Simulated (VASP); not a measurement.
# TaN in VASP: a series of runs

TaN is run at these levels: PBE; tasks: single point.

Everything below comes from runs of VASP 6.6.1. Logs are shortened: lines on timing, memory, paths and dates and some standing lists are left out, and cuts for length are marked.

### 1 The cell of the first run

It takes space group P2_1 (No. 4, monoclinic). The conventional cell has a = 2.917 Å, b = 5.914 Å, c = 2.917 Å, α = 90.00°, β = 120.00°, γ = 90.00°. Within 2.8 Å of Ta (site symmetry 1) lie 6 N at 2.11 to 2.38 Å. N (site symmetry 1) has 6 Ta at 2.11 to 2.38 Å within 2.8 Å.

### 2 Single point, PBE (atoms displaced along several vibrational modes)

INCAR

```
SYSTEM = TaN
ALGO = Normal
EDIFF = 1E-7
ENCUT = 520
GGA = PE
ISIF = 2
ISMEAR = 0
LASPH = .True.
LCHARG = .True.
LELF = .True.
LREAL = .False.
LVHAR = .True.
LWAVE = .False.
NBANDS = 24
NELM = 100
PREC = Accurate
SIGMA = 0.15
```

KPOINTS

```
k-points
0
Gamma
  15 15 8
  0 0 0
```

POSCAR

```
TaN
1.0
    2.9168996769      0.0000000000      0.0000000000
   -1.4584498385      2.5261092205      0.0000000000
    0.0000000000      0.0000000000      5.9142266377
Ta N
2 2
Direct
   -0.0712177483     -0.0395865702      0.0000000000
    0.0712177483      0.0395865702      0.5000000000
    0.3333333333      0.6666666667      0.2500000000
    0.6666666667      0.3333333333      0.7500000000
```

Potentials or basis: VASP PAW PBE potentials, release 64 (Ta_pv, N).

Started as:

```sh
cat potpaw_PBE.64/Ta_pv/POTCAR potpaw_PBE.64/N/POTCAR > POTCAR
mpirun -np 1 vasp_std > vasp.out
```

OUTCAR:

```text
SYSTEM = TaN
   EDIFF = 1E-7
   ENCUT = 520
   GGA = PE
   ISIF = 2
   ISMEAR = 0
   LASPH = .True.
   LREAL = .False.
   NELM = 100
   PREC = Accurate

 ion  position               nearest neighbor table
   1  0.929  0.960  0.000-   3 2.11   4 2.17   4 2.19   3 2.31   3 2.32   4 2.38   2 2.98   2 2.98

   2  0.071  0.040  0.500-   4 2.11   3 2.17   3 2.19   4 2.31   4 2.32   3 2.38   1 2.98   1 2.98

   3  0.333  0.667  0.250-   1 2.11   2 2.17   2 2.19   1 2.31   1 2.32   2 2.38
   4  0.667  0.333  0.750-   2 2.11   1 2.17   1 2.19   2 2.31   2 2.32   1 2.38

  LATTYP: Found a hexagonal cell.
 ALAT       =     2.9168996769
 C/A-ratio  =     2.0275728660

  Lattice vectors:

 A1 = (   2.9168996769,   0.0000000000,   0.0000000000)
 A2 = (  -1.4584498385,   2.5261092205,   0.0000000000)
 A3 = (   0.0000000000,   0.0000000000,   5.9142266377)

Analysis of symmetry for initial positions (statically):
=====================================================================
 Subroutine PRICEL returns:
 Original cell was already a primitive cell.

 Routine SETGRP: Setting up the symmetry group for a
 hexagonal supercell.

 Subroutine GETGRP returns: Found  2 space group operations
 (whereof  1 operations were pure point group operations)
 out of a pool of 24 trial point group operations.

The static configuration has the point symmetry C_1 .
 The point group associated with its full space group is C_2 .

Analysis of symmetry for dynamics (positions and initial velocities):
=====================================================================
 Subroutine PRICEL returns:
 Original cell was already a primitive cell.

 Routine SETGRP: Setting up the symmetry group for a
 hexagonal supercell.

 Subroutine GETGRP returns: Found  2 space group operations
 (whereof  1 operations were pure point group operations)
 out of a pool of 24 trial point group operations.

The dynamic configuration has the point symmetry C_1 .
 The point group associated with its full space group is C_2 .

 Subroutine INISYM returns: Found  2 space group operations
 (whereof  1 operations are pure point group operations),
 and found     1 'primitive' translations

----------------------------------------------------------------------------------------

                                     Primitive cell

  volume of cell :      43.5784

  direct lattice vectors                    reciprocal lattice vectors
     2.916899677  0.000000000  0.000000000     0.342829754  0.197932851  0.000000000
    -1.458449838  2.526109220  0.000000000     0.000000000  0.395865702  0.000000000
     0.000000000  0.000000000  5.914226638     0.000000000  0.000000000  0.169083815

  length of vectors
     2.916899677  2.916899677  5.914226638     0.395865702  0.395865702  0.169083815

  position of ions in fractional coordinates (direct lattice)
     0.928782252  0.960413430  0.000000000
     0.071217748  0.039586570  0.500000000
     0.333333333  0.666666667  0.250000000
     0.666666667  0.333333333  0.750000000

  ion indices of the primitive-cell ions
   primitive index   ion index
                 1           1
                 2           2
                 3           3
                 4           4

----------------------------------------------------------------------------------------

 KPOINTS: k-points

Automatic generation of k-mesh.
 Grid dimensions read from file:
 generate k-points for:   15   15    8

 Generating k-lattice:

  Cartesian coordinates                     Fractional coordinates (reciprocal lattice)
     0.022855317  0.013195523  0.000000000     0.066666667  0.000000000  0.000000000
     0.000000000  0.026391047  0.000000000     0.000000000  0.066666667  0.000000000
     0.000000000  0.000000000  0.021135477     0.000000000  0.000000000  0.125000000

  Length of vectors
     0.026391047  0.026391047  0.021135477

  Shift w.r.t. Gamma in fractional coordinates (k-lattice)
     0.000000000  0.000000000  0.000000000

 Subroutine IBZKPT returns following result:
 ===========================================

 Found    565 irreducible k-points:

 Following reciprocal coordinates:
            Coordinates               Weight
  0.000000  0.000000  0.000000      1.000000
  0.066667 -0.000000  0.000000      2.000000
  0.000000  0.066667  0.000000      2.000000
 -0.066667  0.066667  0.000000      2.000000
  0.133333 -0.000000  0.000000      2.000000
  0.000000  0.133333  0.000000      2.000000
[... 16 lines left out ...]
  0.066667  0.066667  0.000000      2.000000
 -0.066667  0.133333  0.000000      2.000000
 [... further k-points ...]
   k-points           NKPTS =    565   k-points in BZ     NKDIM =    565   number of bands    NBANDS=     24
   number of dos      NEDOS =    301   number of ions     NIONS =      4
   total plane-waves  NPLWV =  27648
   dimension x,y,z NGX =    24 NGY =   24 NGZ =   48
   dimension x,y,z NGXF=    48 NGYF=   48 NGZF=   96
   ions per type =               2   2
   NGX,Y,Z   is equivalent  to a cutoff of  13.68, 13.68, 13.49 a.u.
   NGXF,Y,Z  is equivalent  to a cutoff of  27.36, 27.36, 26.99 a.u.
 SYSTEM =  TaN
   PREC   = accura    normal or accurate (medium, high low for compatibility)
   ISTART =      0    job   : 0-new  1-cont  2-samecut
   ICHARG =      2    charge: 1-file 2-atom 10-const
   ISPIN  =      1    spin polarized calculation?
   LNONCOLLINEAR =      F non collinear calculations
   LSORBIT =      F    spin-orbit coupling
   LASPH  =      T    aspherical Exc in radial PAW
   ENCUT  =  520.0 eV  38.22 Ry    6.18 a.u.   5.42  5.42 11.00*2*pi/ulx,y,z
   NELM   =    100;   NELMIN=  2; NELMDL= -5     # of ELM steps
   EDIFF  = 0.1E-06   stopping-criterion for ELM
   LREAL  =      F    real-space projection
   EDIFFG = 0.1E-05   stopping-criterion for IOM
   NSW    =      0    number of steps for IOM
   IBRION =     -1    ionic relax: 0-MD 1-quasi-New 2-CG
   NFREE  =      0    steps in history (QN), initial steepest desc. (CG)
   ISIF   =      2    stress and relaxation
   ISYM   =      2    0-nonsym 1-usesym 2-fastsym
   POTIM  = 0.5000    time-step for ionic-motion
   TEBEG  =    0.0;   TEEND  =   0.0 temperature during run
   PSTRESS=    0.0 pullay stress
   NELECT =      32.0000    total number of electrons
   NUPDOWN=      -1.0000    fix difference up-down
   EMIN   =  10.00;   EMAX   =-10.00  energy-range for DOS
   EFERMI =   0.00;   METHOD = LEGACY
   ISMEAR =     0;   SIGMA  =   0.15  broadening in eV -4-tet -1-fermi 0-gaus
   EFERMI_NEDOS =   21; number of points for ismear=-14 and -15
   IALGO  =     38    algorithm
   IMIX   =      4    mixing-type and parameters
     AMIX     =   0.40;   BMIX     =  1.00
     AMIX_MAG =   1.60;   BMIX_MAG =  1.00
  volume/ion in A,a.u.               =      10.89        73.52
  Fermi-wavevector in a.u.,A,eV,Ry     =   1.476956  2.791043 29.679746  2.181400
  Thomas-Fermi vector in A             =   2.591419
   LORBIT       =      0    0 simple, 1 ext, 2 COOP (PROOUT), +10 PAW based schemes
   GGA     = PE    functional components
   LHFCALC =     F    Hartree Fock is set to
   AEXX    =    0.0000 exact exchange contribution
   IVDW    =     0    specifies the selected vdW correction
   LEPSILON=     F    determine dielectric tensor
   LRPA    =     F    only Hartree local field effects (RPA)
 non-spin polarized calculation
 Gauss-broadening in eV      SIGMA  =   0.15
  energy-cutoff  :      520.00
  volume of cell :       43.58
 maximum number of plane-waves:      1221
 NGX is ok and might be reduce to    24

 number of electron      32.0000000 magnetization

 Free energy of the ion-electron system (eV)
  ---------------------------------------------------
  ext. energy  EPLUGINS =         0.00000000
  ---------------------------------------------------
  free energy    TOTEN  =       -43.60959455 eV

  energy without entropy =      -43.59423709  energy(sigma->0) =      -43.60191582

 E-fermi :   8.1944     XC(G=0): -13.2770

 val. band max:        8.1887012052   @ k =   0.0667   0.0667   0.1250
 cond. band min:       8.1957965231   @ k =  -0.0667   0.2000   0.0000
 fundamental gap:      0.0070953179
 Fermi energy:         8.1944326517

 k-point     1 :       0.0000    0.0000    0.0000
  band No.  band energies     occupation
      1     -27.4190      2.00000
      2     -26.7054      2.00000
      3     -26.4244      2.00000
      4     -26.4135      2.00000
      5     -26.3821      2.00000
      6     -26.3599      2.00000
[... 16 lines left out ...]
     23      12.4484      0.00000
     24      13.9383      0.00000

 k-point     2 :       0.0667   -0.0000    0.0000
  band No.  band energies     occupation
      1     -27.4072      2.00000
      2     -26.6993      2.00000
      3     -26.4757      2.00000
      4     -26.4282      2.00000
      5     -26.4246      2.00000
      6     -26.3700      2.00000
[... 16 lines left out ...]
     23      12.3741      0.00000
     24      13.8331      0.00000

 k-point     3 :       0.0000    0.0667    0.0000
  band No.  band energies     occupation
      1     -27.4074      2.00000
      2     -26.6990      2.00000
      3     -26.4688      2.00000
      4     -26.4313      2.00000
      5     -26.4164      2.00000
      6     -26.3822      2.00000
[... 16 lines left out ...]
     23      12.4640      0.00000
     24      13.8469      0.00000

 k-point     4 :      -0.0667    0.0667    0.0000
  band No.  band energies     occupation
      1     -27.4075      2.00000
      2     -26.6989      2.00000
      3     -26.4676      2.00000
      4     -26.4325      2.00000
      5     -26.4137      2.00000
      6     -26.3850      2.00000
[... 16 lines left out ...]
     23      12.4636      0.00000
     24      13.8515      0.00000

 k-point     5 :       0.1333   -0.0000    0.0000
  band No.  band energies     occupation
      1     -27.3735      2.00000
      2     -26.6825      2.00000
      3     -26.6179      2.00000
      4     -26.5574      2.00000
      5     -26.4556      2.00000
      6     -26.3984      2.00000
[... 16 lines left out ...]
     23      12.5925      0.00000
     24      13.7380      0.00000

 k-point     6 :       0.0000    0.1333    0.0000
  band No.  band energies     occupation
      1     -27.3745      2.00000
      2     -26.6811      2.00000
      3     -26.6107      2.00000
      4     -26.5437      2.00000
      5     -26.4624      2.00000
      6     -26.4137      2.00000
[... 16 lines left out ...]
     23      12.6506      0.00000
     24      13.6736      0.00000
[... 379 lines left out ...]
 k-point    21 :       0.0000    0.4667    0.0000
  band No.  band energies     occupation
      1     -27.4935      2.00000
      2     -27.3622      2.00000
      3     -27.1425      2.00000
      4     -26.6646      2.00000
      5     -26.6068      2.00000
      6     -26.5563      2.00000
[... 16 lines left out ...]
     23      14.7798      0.00000
     24      15.0746      0.00000

 k-point    22 :      -0.4667    0.4667    0.0000
  band No.  band energies     occupation
      1     -27.4931      2.00000
      2     -27.3602      2.00000
      3     -27.1435      2.00000
      4     -26.6654      2.00000
      5     -26.6095      2.00000
      6     -26.5547      2.00000
[... 16 lines left out ...]
     23      14.7939      0.00000
     24      15.0417      0.00000

 k-point    23 :       0.0667    0.0667    0.0000
  band No.  band energies     occupation
      1     -27.3846      2.00000
      2     -26.6875      2.00000
      3     -26.5690      2.00000
      4     -26.5105      2.00000
      5     -26.4490      2.00000
      6     -26.3950      2.00000
[... 16 lines left out ...]
     23      12.3882      0.00000
     24      13.6759      0.00000

 k-point    24 :      -0.0667    0.1333    0.0000
  band No.  band energies     occupation
      1     -27.3854      2.00000
      2     -26.6864      2.00000
      3     -26.5596      2.00000
      4     -26.4941      2.00000
      5     -26.4579      2.00000
      6     -26.4128      2.00000
[... 16 lines left out ...]
     23      12.6725      0.00000
     24      13.6607      0.00000

 [... further k-points ...]

------------------------ aborting loop because EDIFF is reached ----------------------------------------

  FORCE on cell =-STRESS in cart. coord.  units (eV):
  Direction    XX          YY          ZZ          XY          YZ          ZX
  --------------------------------------------------------------------------------------
  -------------------------------------------------------------------------------------
  Total        1.2879759      1.0150828      2.2877705      0.3310782      0.0000000      0.0000000
  in kB       47.3529166     37.3198999     84.1107409     12.1722146      0.0000000      0.0000000
  external PRESSURE =      56.2611858 kB  Pullay stress =       0.0000000 kB

 VOLUME and BASIS-vectors are now :
 -----------------------------------------------------------------------------
  energy-cutoff  :      520.00
  volume of cell :       43.58
      direct lattice vectors                 reciprocal lattice vectors
     2.916899677  0.000000000  0.000000000     0.342829754  0.197932851  0.000000000
    -1.458449838  2.526109220  0.000000000     0.000000000  0.395865702  0.000000000
     0.000000000  0.000000000  5.914226638     0.000000000  0.000000000  0.169083815

 POSITION                                       TOTAL-FORCE (eV/Angst)
 -----------------------------------------------------------------------------------
      1.30845      2.42611      0.00000         1.873594      1.249073     -0.053631
      0.15000      0.10000      2.95711        -1.873594     -1.249073     -0.053631
     -0.00000      1.68407      1.47856        -0.162497     -0.067956      0.053631
      1.45845      0.84204      4.43567         0.162497      0.067956      0.053631
 -----------------------------------------------------------------------------------
    total drift:                               -0.000000     -0.000000     -0.000002

  FREE ENERGIE OF THE ION-ELECTRON SYSTEM (eV)
  ---------------------------------------------------
  free  energy   TOTEN  =       -43.6095945513 eV

  energy  without entropy=      -43.5942370918  energy(sigma->0) =      -43.60191582
```

It took 5.4 min on 1 thread of AMD EPYC 9R45 (Zen 5), shared host; peak memory 0.55 GiB.

Results:

| Quantity | Value |
| --- | --- |
| Free energy | -43.6096 eV |
| Pressure | 5.6 GPa |
| Largest force | 2.252 eV/Å |
| Band gap on the k mesh | zero (bands 16 and 17 overlap by 0.66 eV) |

Forces in eV/Å, atoms in the order of the input:
```
Ta   1.874  1.249 -0.054
Ta  -1.874 -1.249 -0.054
N   -0.162 -0.068  0.054
N    0.162  0.068  0.054
```

Stress tensor (GPa, compression positive):
```
4.74 1.22 0.00
1.22 3.73 0.00
0.00 0.00 8.41
```

Caveat: the cell differs from its parent crystal (atoms displaced along several vibrational modes); the cell stands under pressure; spin-orbit coupling is left out, which moves the levels of the heavy elements; forces of over 1 eV/Å act on the atoms, so gaps and moduli don't describe the material at rest.

### 3 Single point, PBE (atoms displaced along several vibrational modes)

INCAR

```
SYSTEM = TaN
ALGO = Normal ; EDIFF = 1E-6
ENCUT = 520 ; GGA = PE
ISIF = 2 ; ISMEAR = 0
LASPH = .TRUE. ; LCHARG = .TRUE.
LELF = .TRUE. ; LREAL = .FALSE.
LVHAR = .TRUE. ; LWAVE = .FALSE.
NBANDS = 24 ; NELM = 60
PREC = Accurate ; SIGMA = 0.15
```

KPOINTS

```
k-points
0
G
  15 15 8
  0 0 0
```

Changes to POSCAR since step 2:

```diff
@@ -8,4 +8,4 @@
 Direct
-   -0.0712177483     -0.0395865702      0.0000000000
-    0.0712177483      0.0395865702      0.5000000000
+   -0.0613211057     -0.0197932851      0.0000000000
+    0.0613211057      0.0197932851      0.5000000000
     0.3333333333      0.6666666667      0.2500000000
```

Potentials or basis: VASP PAW PBE potentials, release 64 (Ta_pv, N).

Started as:

```sh
cat potpaw_PBE.64/Ta_pv/POTCAR potpaw_PBE.64/N/POTCAR > POTCAR
mpirun -np 1 vasp_std > vasp.out
```

Wall time 7 min (1 thread of Intel Xeon Platinum 8488C (Sapphire Rapids), shared host); peak memory 0.58 GiB.

Results (log left out):

```
Free energy            : -43.7040 eV
Pressure               : 4.5 GPa
Largest force          : 2.007 eV/Å
Band gap on the k mesh : zero (bands 16 and 17 overlap by 0.73 eV)
```

Forces in eV/Å, atoms in the order of the input:
```
Ta   1.904  0.634 -0.031
Ta  -1.904 -0.634 -0.031
N   -0.080 -0.107  0.031
N    0.080  0.107  0.031
```

Stress tensor (GPa, compression positive):
```
4.23 0.58 0.00
0.58 2.65 0.00
0.00 0.00 6.73
```

Levels at points of the mesh, in eV from the Fermi level:
| k point | band 14 | band 15 | band 16 | band 17 | band 18 | band 19 |
| --- | --- | --- | --- | --- | --- | --- |
| (0.00, 0.00, 0.00) | -2.32 | -2.25 | -0.32 | -0.23 | 0.56 | 0.69 |
| (0.00, 0.00, 0.50) | -3.90 | -0.63 | -0.63 | 0.95 | 0.95 | 0.95 |

Caveat: the cell differs from its parent crystal (atoms displaced along several vibrational modes); the cell stands under pressure; spin-orbit coupling is left out, which moves the levels of the heavy elements; forces of over 1 eV/Å act on the atoms, so gaps and moduli don't describe the material at rest.

### 4 Single point, PBE (atoms displaced along a vibrational mode)

INCAR

```
ALGO = Fast
EDIFF = 1E-7
ENCUT = 520
GGA = PE
ISIF = 2
ISMEAR = 0
LASPH = T
LCHARG = F
LREAL = F
LWAVE = F
NBANDS = 24
NELM = 100
PREC = Accurate
SIGMA = 0.15
```

KPOINTS

```
k-points
0
Gamma
  15 15 8
```

Changes to POSCAR since step 3:

```diff
@@ -8,4 +8,4 @@
 Direct
-   -0.0613211057     -0.0197932851      0.0000000000
-    0.0613211057      0.0197932851      0.5000000000
+   -0.0296899277     -0.0593798553      0.0000000000
+    0.0296899277      0.0593798553      0.5000000000
     0.3333333333      0.6666666667      0.2500000000
```

Started as:

```sh
cat potpaw_PBE.64/Ta_pv/POTCAR potpaw_PBE.64/N/POTCAR > POTCAR
mpirun -np 1 vasp_std > vasp.out
```

Run time: 11 min. Hardware: 1 thread of Oxide Virtual Turin-like, shared host; peak memory 0.36 GiB.

It converged, with:

```yaml
Free_energy: -43.7359 eV
Pressure: 4.2 GPa
Largest_force: 1.914 eV/Å
Band_gap_on_the_k_mesh: zero (bands 16 and 17 overlap by 0.76 eV)
```

Forces on the atoms (eV/Å):
```
Ta   0.000  1.914  0.032
Ta   0.000 -1.914  0.032
N    0.000  0.120 -0.032
N    0.000 -0.120 -0.032
```

Stress tensor (GPa, compression positive):
```
2.33 0.00 0.00
0.00 4.04 0.00
0.00 0.00 6.16
```

Levels at points of the mesh, in eV from the Fermi level:
```tsv
k point	band 14	band 15	band 16	band 17	band 18	band 19
(0.00, 0.00, 0.00)	-2.29	-2.22	-0.31	-0.23	0.57	0.67
(0.00, 0.00, 0.50)	-3.90	-0.63	-0.63	0.95	0.95	0.95
```

Caveat: the cell differs from its parent crystal (atoms displaced along a vibrational mode); the cell stands under pressure; spin-orbit coupling is left out, which moves the levels of the heavy elements; forces of over 1 eV/Å act on the atoms, so gaps and moduli don't describe the material at rest.

### 5 Summary

| cell | gap on the mesh (eV) | pressure (GPa) | largest force (eV/Å) |
| --- | --- | --- | --- |
| as given, atomic positions A | none | 5.6 | 2.25 |
| as given, atomic positions B | none | 4.5 | 2.01 |
| as given, atomic positions C | none | 4.2 | 1.91 |

Alike in all rows: task single point; level PBE; potentials or basis VASP PAW PBE potentials, release 64 (Ta_pv, N); no spin polarisation; k mesh 15 × 15 × 8; cutoff (eV) 520; smearing gaussian 0.15 eV.

Caveats: the cell stands under pressure; spin-orbit coupling is left out, which moves the levels of the heavy elements; forces of over 1 eV/Å act on the atoms, so gaps and moduli don't describe the material at rest.

Absolute energies hang on the potentials; compare differences alone.
